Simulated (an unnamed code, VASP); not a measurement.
One calculation of Mg2Cl, two programs

```
Mg Cl
1.0
     6.08934    0.00000    0.00000
    -3.04467    5.27352    0.00000
     0.00000    0.00000    6.92862
Mg Cl
6 3
Direct
  0.23905 0.31973 0.28788
  0.68027 0.91932 0.62121
  0.08068 0.76095 0.95454
  0.31973 0.23905 0.71212
  0.91932 0.68027 0.37879
  0.76095 0.08068 0.04546
  0.47959 0.00000 0.33333
  0.00000 0.47959 0.66667
  0.52041 0.52041 0.00000
```

Alike in both runs: functional PBE; k mesh 3 × 3 × 4; occupations gaussian, width 0.1 eV; no spin polarisation.

The unnamed code relaxed the structure, and its values are those at the end. VASP's run is a single point on that final structure, the one shown.

|  | VASP | unnamed code |
| --- | --- | --- |
| version | VASP 6.6.1 | unnamed code |
| potentials or method | VASP PAW PBE potentials, release 64 (Mg, Cl) | scalar-relativistic, plane waves, PAW |
| plane-wave cutoff (eV) | 520 | 420 |
| valence electrons in the cell | 33 | 81 |

```tsv
	VASP	unnamed code	unnamed code less VASP
gap on the k mesh at the Fermi level (eV)	none	none	-
pressure (GPa)	-0.1	0.0	+0.10
rms of the force components (eV/Å)	0.011	0.012	+0.0016
```

A gap of «none» marks a metal or a gap that the smearing closes. The functional is the same, so the differences come from potentials, cutoffs and numerics. VASP's potentials hold 33 valence electrons a cell and the unnamed code's 81, so a difference there can come from the potentials and not from the codes.

The k mesh is coarse, so the values compare programs but aren't converged.

Run times:

- unnamed code: 97 s of wall time on 1 thread of an Intel Xeon 6975P-C (Granite Rapids), started by `dft run input.yaml --threads 1 --pin off --max-ram 2560MiB --backend cpu --events-out ev --progress --plain --runs-dir out`.

Each time is that of a single run on a shared host, so it is rough. The unnamed code's time covers its whole relaxation, of 15 steps. The unnamed code was a development build. These times show the scale of the cost.
